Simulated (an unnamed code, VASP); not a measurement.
**One calculation of AgBr, two programs**

```
CELL_PARAMETERS angstrom
0.00000 2.88605 2.94377
2.88605 0.00000 2.94377
2.88605 2.88605 0.00000
ATOMIC_POSITIONS crystal
Ag 0.50000 0.50000 0.50000
Br 0.00000 0.00000 0.00000
```

Change from the starting cell: zz strain of +2 %, crystal datasets.

Alike in both runs: task electric field gradients; functional PBE; k mesh 7 × 7 × 7; occupations fermi-dirac, width 0.03 eV; no spin polarisation.

|  | VASP | unnamed code |
| --- | --- | --- |
| version | VASP 6.6.1 | unnamed code |
| potentials or method | VASP PAW PBE potentials, release 64 (Ag, Br), cutoff 400 eV | all-electron PAW with datasets made for the crystal, scalar-relativistic |

|  | VASP | unnamed code | unnamed code less VASP |
| --- | --- | --- | --- |
| pressure (GPa) | 0.4 | 0.7 | +0.23 |
| traceless stress, the component that is largest in VASP (GPa) | -0.33 | -0.33 | -0.005 |
| size of Vzz on the site where it differs most (V/Å²) | 10.4 | 8.7 | -1.72 |

The unnamed code ran all-electron here, and VASP with PAW potentials.

Run times:

|  | VASP | unnamed code |
| --- | --- | --- |
| wall time | not given | 3.5 s |
| run on | 1 core | 1 thread |
| processor | Intel Xeon Platinum 8375C (Ice Lake) | Intel Xeon 6975P-C (Granite Rapids) |
| launch command | `mpirun -np 1 vasp_std > vasp.out` | `dft run input.yaml --threads 1 --pin off --max-ram 3072MiB --backend cpu --events-out ev --progress --plain --runs-dir out` |

Each time is that of a single run on a host shared with other jobs, which can slow it. A run may also have computed things that aren't shown. The unnamed code was a development build. These times show the scale of the cost.
